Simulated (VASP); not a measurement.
# Cu3N (Pm-3m) in VASP: single point with PBE

Aim: the single point of Cu3N with PBE.

Everything below comes from runs of VASP 6.6.1. Logs are shortened: lines on timing, memory, paths and dates and some standing lists are left out, and cuts for length are marked.

**1. The cell of the first run**

Symmetry: Pm-3m, No. 221, cubic system. The conventional cell has a = 3.789 Å, b = 3.789 Å, c = 3.789 Å, α = 90.00°, β = 90.00°, γ = 90.00°. Within 2.5 Å of Cu (site symmetry 4/mmm) lie 2 N at 1.89 Å. N (site symmetry m-3m) has 6 Cu at 1.89 Å within 2.5 Å.

**2. Single point, PBE**

INCAR

```
PREC = Accurate
ENCUT = 820
EDIFF = 1E-6
ISMEAR = -1
SIGMA = 0.02
LREAL = False
LASPH = True
NELM = 120
ALGO = Normal
ISIF = 2
LWAVE = False
LCHARG = False
GGA = PE
NBANDS = 39
GGA_COMPAT = False
```

KPOINTS

```
regular mesh
0
Gamma
  6 6 6
```

POSCAR

```
Cu3N
1.0
    3.7893700625      0.0000000000      0.0000000000
    0.0000000000      3.7893700625      0.0000000000
    0.0000000000      0.0000000000      3.7893700625
Cu N
3 1
Direct
    0.5000000000      0.0000000000      0.0000000000
    0.0000000000      0.5000000000      0.0000000000
    0.0000000000      0.0000000000      0.5000000000
    0.0000000000      0.0000000000      0.0000000000
```

Potentials or basis: VASP PAW PBE potentials, release 64 (Cu_sv_GW, N).

Command:

```console
$ cat potpaw_PBE.64/Cu_sv_GW/POTCAR potpaw_PBE.64/N/POTCAR > POTCAR
$ mpirun -np 1 vasp_std > vasp.out
```

OUTCAR:

```text
PREC = Accurate
   ENCUT = 820
   EDIFF = 1E-6
   ISMEAR = -1
   LREAL = False
   LASPH = True
   NELM = 120
   ISIF = 2
   GGA = PE

 ion  position               nearest neighbor table
   1  0.500  0.000  0.000-   4 1.89   4 1.89
   2  0.000  0.500  0.000-   4 1.89   4 1.89
   3  0.000  0.000  0.500-   4 1.89   4 1.89
   4  0.000  0.000  0.000-   1 1.89   2 1.89   3 1.89   3 1.89   2 1.89   1 1.89

  LATTYP: Found a simple cubic cell.
 ALAT       =     3.7893700625

  Lattice vectors:

 A1 = (   3.7893700625,   0.0000000000,   0.0000000000)
 A2 = (   0.0000000000,   3.7893700625,   0.0000000000)
 A3 = (   0.0000000000,   0.0000000000,   3.7893700625)

Analysis of symmetry for initial positions (statically):
=====================================================================
 Subroutine PRICEL returns:
 Original cell was already a primitive cell.

 Routine SETGRP: Setting up the symmetry group for a
 simple cubic supercell.

 Subroutine GETGRP returns: Found 48 space group operations
 (whereof 48 operations were pure point group operations)
 out of a pool of 48 trial point group operations.

The static configuration has the point symmetry O_h .

Analysis of symmetry for dynamics (positions and initial velocities):
=====================================================================
 Subroutine PRICEL returns:
 Original cell was already a primitive cell.

 Routine SETGRP: Setting up the symmetry group for a
 simple cubic supercell.

 Subroutine GETGRP returns: Found 48 space group operations
 (whereof 48 operations were pure point group operations)
 out of a pool of 48 trial point group operations.

The dynamic configuration has the point symmetry O_h .

 Subroutine INISYM returns: Found 48 space group operations
 (whereof 48 operations are pure point group operations),
 and found     1 'primitive' translations

----------------------------------------------------------------------------------------

                                     Primitive cell

  volume of cell :      54.4128

  direct lattice vectors                    reciprocal lattice vectors
     3.789370063  0.000000000  0.000000000     0.263896105  0.000000000  0.000000000
     0.000000000  3.789370063  0.000000000     0.000000000  0.263896105  0.000000000
     0.000000000  0.000000000  3.789370063     0.000000000  0.000000000  0.263896105

  length of vectors
     3.789370063  3.789370063  3.789370063     0.263896105  0.263896105  0.263896105

  position of ions in fractional coordinates (direct lattice)
     0.500000000  0.000000000  0.000000000
     0.000000000  0.500000000  0.000000000
     0.000000000  0.000000000  0.500000000
     0.000000000  0.000000000  0.000000000

  ion indices of the primitive-cell ions
   primitive index   ion index
                 1           1
                 2           2
                 3           3
                 4           4

----------------------------------------------------------------------------------------

 KPOINTS: regular mesh

Automatic generation of k-mesh.
 Grid dimensions read from file:
 generate k-points for:    6    6    6

 Generating k-lattice:

  Cartesian coordinates                     Fractional coordinates (reciprocal lattice)
     0.043982684  0.000000000  0.000000000     0.166666667  0.000000000  0.000000000
     0.000000000  0.043982684  0.000000000     0.000000000  0.166666667  0.000000000
     0.000000000  0.000000000  0.043982684     0.000000000  0.000000000  0.166666667

  Length of vectors
     0.043982684  0.043982684  0.043982684

  Shift w.r.t. Gamma in fractional coordinates (k-lattice)
     0.000000000  0.000000000  0.000000000

 Subroutine IBZKPT returns following result:
 ===========================================

 Found     20 irreducible k-points:

 Following reciprocal coordinates:
            Coordinates               Weight
  0.000000  0.000000  0.000000      1.000000
  0.166667  0.000000  0.000000      6.000000
  0.333333  0.000000  0.000000      6.000000
  0.500000  0.000000  0.000000      3.000000
  0.166667  0.166667  0.000000     12.000000
  0.333333  0.166667  0.000000     24.000000
[... 12 lines left out ...]
  0.500000  0.500000  0.333333      6.000000
  0.500000  0.500000  0.500000      1.000000
   k-points           NKPTS =     20   k-points in BZ     NKDIM =     20   number of bands    NBANDS=     39
   number of dos      NEDOS =    301   number of ions     NIONS =      4
   total plane-waves  NPLWV =  46656
   dimension x,y,z NGX =    36 NGY =   36 NGZ =   36
   dimension x,y,z NGXF=    72 NGYF=   72 NGZF=   72
   ions per type =               3   1
   NGX,Y,Z   is equivalent  to a cutoff of  15.79, 15.79, 15.79 a.u.
   NGXF,Y,Z  is equivalent  to a cutoff of  31.59, 31.59, 31.59 a.u.
 SYSTEM =  unknown system
   PREC   = accura    normal or accurate (medium, high low for compatibility)
   ISTART =      0    job   : 0-new  1-cont  2-samecut
   ICHARG =      2    charge: 1-file 2-atom 10-const
   ISPIN  =      1    spin polarized calculation?
   LNONCOLLINEAR =      F non collinear calculations
   LSORBIT =      F    spin-orbit coupling
   LASPH  =      T    aspherical Exc in radial PAW
   ENCUT  =  820.0 eV  60.27 Ry    7.76 a.u.   8.85  8.85  8.85*2*pi/ulx,y,z
   NELM   =    120;   NELMIN=  2; NELMDL= -5     # of ELM steps
   EDIFF  = 0.1E-05   stopping-criterion for ELM
   LREAL  =      F    real-space projection
   EDIFFG = 0.1E-04   stopping-criterion for IOM
   NSW    =      0    number of steps for IOM
   IBRION =     -1    ionic relax: 0-MD 1-quasi-New 2-CG
   NFREE  =      0    steps in history (QN), initial steepest desc. (CG)
   ISIF   =      2    stress and relaxation
   ISYM   =      2    0-nonsym 1-usesym 2-fastsym
   POTIM  = 0.5000    time-step for ionic-motion
   TEBEG  =    0.0;   TEEND  =   0.0 temperature during run
   PSTRESS=    0.0 pullay stress
   NELECT =      62.0000    total number of electrons
   NUPDOWN=      -1.0000    fix difference up-down
   EMIN   =  10.00;   EMAX   =-10.00  energy-range for DOS
   EFERMI =   0.00;   METHOD = LEGACY
   ISMEAR =    -1;   SIGMA  =   0.02  broadening in eV -4-tet -1-fermi 0-gaus
   EFERMI_NEDOS =   21; number of points for ismear=-14 and -15
   IALGO  =     38    algorithm
   IMIX   =      4    mixing-type and parameters
     AMIX     =   0.40;   BMIX     =  1.00
     AMIX_MAG =   1.60;   BMIX_MAG =  1.00
  volume/ion in A,a.u.               =      13.60        91.80
  Fermi-wavevector in a.u.,A,eV,Ry     =   1.709904  3.231250 39.780325  2.923771
  Thomas-Fermi vector in A             =   2.788302
   LORBIT       =      0    0 simple, 1 ext, 2 COOP (PROOUT), +10 PAW based schemes
   GGA     = PE    functional components
   LHFCALC =     F    Hartree Fock is set to
   AEXX    =    0.0000 exact exchange contribution
   IVDW    =     0    specifies the selected vdW correction
   LEPSILON=     F    determine dielectric tensor
   LRPA    =     F    only Hartree local field effects (RPA)
 non-spin polarized calculation
  energy-cutoff  :      820.00
  volume of cell :       54.41
 maximum number of plane-waves:      2945
 NGX is ok and might be reduce to    36

 number of electron      61.9999943 magnetization

 Free energy of the ion-electron system (eV)
  ---------------------------------------------------
  ext. energy  EPLUGINS =         0.00000000
  ---------------------------------------------------
  free energy    TOTEN  =       -18.56398614 eV

  energy without entropy =      -18.56373504  energy(sigma->0) =      -18.56386059

 E-fermi :   5.2099     XC(G=0): -11.3049

 val. band max:        5.1543696741   @ k =   0.5000   0.5000   0.5000
 cond. band min:       5.2654912798   @ k =   0.5000   0.5000   0.0000
 fundamental gap:      0.1111216056
 Fermi energy:         5.2098843928

 k-point     1 :       0.0000    0.0000    0.0000
  band No.  band energies     occupation
      1    -107.5090      2.00000
      2    -107.5020      2.00000
      3    -107.5020      2.00000
      4     -65.0845      2.00000
      5     -65.0845      2.00000
      6     -65.0845      2.00000
[... 31 lines left out ...]
     38      17.4616      0.00000
     39      17.7232      0.00000

 k-point     2 :       0.1667    0.0000    0.0000
  band No.  band energies     occupation
      1    -107.5085      2.00000
      2    -107.5021      2.00000
      3    -107.5017      2.00000
      4     -65.0840      2.00000
      5     -65.0840      2.00000
      6     -65.0839      2.00000
[... 31 lines left out ...]
     38      16.1078      0.00000
     39      16.3975      0.00000

 k-point     3 :       0.3333    0.0000    0.0000
  band No.  band energies     occupation
      1    -107.5072      2.00000
      2    -107.5031      2.00000
      3    -107.5017      2.00000
      4     -65.0835      2.00000
      5     -65.0835      2.00000
      6     -65.0830      2.00000
[... 31 lines left out ...]
     38      15.0149      0.00000
     39      15.0283      0.00000

 k-point     4 :       0.5000    0.0000    0.0000
  band No.  band energies     occupation
      1    -107.5066      2.00000
      2    -107.5041      2.00000
      3    -107.5018      2.00000
      4     -65.0834      2.00000
      5     -65.0834      2.00000
      6     -65.0830      2.00000
[... 31 lines left out ...]
     38      14.4290      0.00000
     39      14.4291      0.00000
[... 586 lines left out ...]
     38      13.4098      0.00000
     39      17.9101      0.00000

 k-point    19 :       0.5000    0.5000    0.3333
  band No.  band energies     occupation
      1    -107.5042      2.00000
      2    -107.5042      2.00000
      3    -107.5042      2.00000
      4     -65.1201      2.00000
      5     -65.0661      2.00000
      6     -65.0626      2.00000
[... 31 lines left out ...]
     38      13.2201      0.00000
     39      17.0744      0.00000

 k-point    20 :       0.5000    0.5000    0.5000
  band No.  band energies     occupation
      1    -107.5039      2.00000
      2    -107.5039      2.00000
      3    -107.5039      2.00000
      4     -65.1235      2.00000
      5     -65.0623      2.00000
      6     -65.0623      2.00000
[... 31 lines left out ...]
     38      13.2580      0.00000
     39      15.9418      0.00000

------------------------ aborting loop because EDIFF is reached ----------------------------------------

  FORCE on cell =-STRESS in cart. coord.  units (eV):
  Direction    XX          YY          ZZ          XY          YZ          ZX
  --------------------------------------------------------------------------------------
  -------------------------------------------------------------------------------------
  Total        1.0316989      1.0316989      1.0316989     -0.0000000     -0.0000000     -0.0000000
  in kB       30.3782308     30.3782308     30.3782308     -0.0000000     -0.0000000     -0.0000000
  external PRESSURE =      30.3782308 kB  Pullay stress =       0.0000000 kB

 VOLUME and BASIS-vectors are now :
 -----------------------------------------------------------------------------
  energy-cutoff  :      820.00
  volume of cell :       54.41
      direct lattice vectors                 reciprocal lattice vectors
     3.789370063  0.000000000  0.000000000     0.263896105  0.000000000  0.000000000
     0.000000000  3.789370063  0.000000000     0.000000000  0.263896105  0.000000000
     0.000000000  0.000000000  3.789370063     0.000000000  0.000000000  0.263896105

 POSITION                                       TOTAL-FORCE (eV/Angst)
 -----------------------------------------------------------------------------------
      1.89469      0.00000      0.00000         0.000000      0.000000      0.000000
      0.00000      1.89469      0.00000         0.000000      0.000000      0.000000
      0.00000      0.00000      1.89469         0.000000      0.000000      0.000000
      0.00000      0.00000      0.00000         0.000000      0.000000      0.000000
 -----------------------------------------------------------------------------------
    total drift:                                0.000000      0.000000     -0.000000

  FREE ENERGIE OF THE ION-ELECTRON SYSTEM (eV)
  ---------------------------------------------------
  free  energy   TOTEN  =       -18.5639861445 eV

  energy  without entropy=      -18.5637350381  energy(sigma->0) =      -18.56386059
```

It took 2.1 min on 1 thread of AMD EPYC 7R13 (Zen 3), shared host; peak memory 0.22 GiB.

What came out:

* Free energy: -18.5640 eV
* Pressure: 3.0 GPa
* Band gap on the k mesh: 0.11 eV (least direct gap 0.65 eV)

Caveat: the cell stands under pressure; semilocal functionals underestimate gaps, and a narrow one can read as zero. A k mesh can miss the band edges.
